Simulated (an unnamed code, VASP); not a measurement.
MgO in VASP and in the unnamed code

Contents of POSCAR:

```
MgO
1.0
   -0.0346156901      2.0675517267      2.0675517267
    2.0675517267     -0.0346156901      2.0675517267
    2.0675517267      2.0675517267     -0.0346156901
Mg O
1 1
Direct
    0.0000000000      0.0000000000      0.0000000000
    0.5000000000      0.5000000000      0.5000000000
```

The input INCAR.step1:

```
ALGO = Normal
EDIFF = 1E-5
ENCUT = 520
GGA = PE
ISIF = 2
ISMEAR = 0
LASPH = True
LCHARG = False
LREAL = False
LWAVE = True
NBANDS = 11
NELM = 60
PREC = Accurate
SIGMA = 0.01
```

Contents of INCAR.step2:

```
ALGO = Normal
EDIFF = 1E-7
ENCUT = 520
GGA = PE
HFSCREEN = 0.2079
ISIF = 2
ISMEAR = 0
ISTART = 1
LASPH = True
LCHARG = False
LHFCALC = True
LREAL = False
LWAVE = False
NBANDS = 11
NELM = 60
PREC = Accurate
PRECFOCK = Normal
SIGMA = 0.01
```

KPOINTS

```
k-points
0
Gamma
  8 8 8
```

Input for the unnamed code:

```yaml
crystal:
  lattice:
    - [-0.0346156901, 2.0675517267, 2.0675517267]
    - [2.0675517267, -0.0346156901, 2.0675517267]
    - [2.0675517267, 2.0675517267, -0.0346156901]
  atoms:
    - { symbol: Mg, position: [0.0, 0.0, 0.0] }
    - { symbol: O, position: [0.5, 0.5, 0.5] }
kpoints:
  mp_grid: { grid: [8, 8, 8] }
  band_path:
    path:
      - [0.0, 0.0, 0.0]
      - [0.5, 0.0, 0.5]
      - [0.625, 0.25, 0.625]
      - [0.375, 0.375, 0.75]
      - [0.5, 0.5, 0.5]
      - [0.5, 0.25, 0.75]
    npoints: 1
hamiltonian:
  xc: hse06
scf:
  occupations: { method: fixed }
  n_extra_bands: 4
output:
  forces: true
  stress: true
  eigenvalues: true
```

Change from the starting cell: shear_111 strain -2.5%.

Alike in both runs: task single point; functional HSE06; k mesh 8 × 8 × 8; no spin polarisation.

|  | VASP | unnamed code |
| --- | --- | --- |
| version | VASP 6.6.1 | unnamed code |
| potentials or method | VASP PAW PBE potentials, release 64 (Mg, O) | plane waves, PAW |
| plane-wave cutoff (eV) | 520 | 420 |
| occupations | gaussian, width 0.01 eV | fixed |
| valence electrons in the cell | 8 | 16 |

The unnamed code gave:

```
gap on the k mesh at the Fermi level (eV)                     : 6.68
pressure (GPa)                                                : 4.0
traceless stress, the component that is largest in VASP (GPa) : 2.56
```

What did VASP give for the same quantities?

gap on the k mesh at the Fermi level (eV): 6.63; pressure (GPa): 3.8; traceless stress, the component that is largest in VASP (GPa): 2.57.

VASP's potentials hold 8 valence electrons a cell and the unnamed code's 16, so a difference there can come from the potentials and not from the codes. The unnamed code's warnings: stress exchange threshold loose, stress scf threshold loose.
